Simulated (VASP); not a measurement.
A run of VASP 6.6.1 is set up as follows.

The input INCAR:

```
SYSTEM = Li2O
PREC = Accurate
ENCUT = 750
EDIFF = 1E-6
ISMEAR = -1
SIGMA = 0.03
LREAL = .FALSE.
LASPH = .TRUE.
NELM = 120
ALGO = Normal
ISIF = 2
LWAVE = .FALSE.
LCHARG = .FALSE.
GGA = PS
NBANDS = 13
GGA_COMPAT = .FALSE.
```

KPOINTS

```
Automatic mesh
0
G
  9 9 9
  0 0 0
```

The input POSCAR:

```
Li2O
1.0
    0.0461900000      2.3325950000      2.3325950000
    2.3325950000      0.0461900000      2.3325950000
    2.3325950000      2.3325950000      0.0461900000
Li O
2 1
Direct
    0.2500000000      0.2500000000      0.2500000000
    0.7500000000      0.7500000000      0.7500000000
    0.0000000000      0.0000000000      0.0000000000
```

Potentials or basis: VASP PAW PBE potentials, release 64 (Li_sv, O).

Command:

```sh
$ cat potpaw_PBE.64/Li_sv/POTCAR potpaw_PBE.64/O/POTCAR > POTCAR
$ mpirun -np 1 vasp_std > vasp.out
```

(1) What does it give for the band gap on the k mesh?

(2) Estimate the largest force.

## Answers

(1) 4.90 eV (least direct gap 5.12 eV).

(2) 0.005 eV/Å.

Caveat: the cell differs from its parent crystal (equal xy, yz and zx shear strains of +2 %); the PAW data sets were made with another functional, which shifts forces and pressure a little.

Run time: the PBEsol single point behind this (3 atoms in its input) took 39 s on one MPI rank of Intel Xeon Platinum 8259CL (Skylake/Cascade Lake). The host was shared with other jobs.
